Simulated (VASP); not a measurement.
A run of VASP 6.6.1 is set up as follows.

Contents of INCAR:

```
PREC = Accurate
ENCUT = 500
EDIFF = 1E-6
ISMEAR = 0
SIGMA = 0.02
LREAL = F
LASPH = T
NELM = 120
ALGO = Normal
ISIF = 2
LWAVE = F
LCHARG = T
LELF = T
LVHAR = T
NBANDS = 16
GGA_COMPAT = F
```

KPOINTS

```
Automatic mesh
0
Gamma
  8 8 8
```

POSCAR

```
ZnSe
1.0
    0.0000000000      2.7836740514      2.7836740514
    2.7836740514      0.0000000000      2.7836740514
    2.7836740514      2.7836740514      0.0000000000
Zn Se
1 1
Direct
    0.0000000000      0.0000000000      0.0000000000
    0.2500000000      0.2500000000      0.2500000000
```

Potentials or basis: VASP PAW LDA potentials, release 64 (Zn, Se).

Run with:

```sh
$ cat potpaw_LDA.64/Zn/POTCAR potpaw_LDA.64/Se/POTCAR > POTCAR
$ mpirun -np 1 vasp_std > vasp.out
```

Question: Predict the band gap on the k mesh.

Answer: 1.29 eV.

Question: What does it give for the pressure?

Answer: 0.4 GPa.

Timing: the LDA single point behind this (2 atoms in its input) took 34 s (wall time) on one MPI rank of Intel Xeon 8481C. The host was shared, so the time is rough.
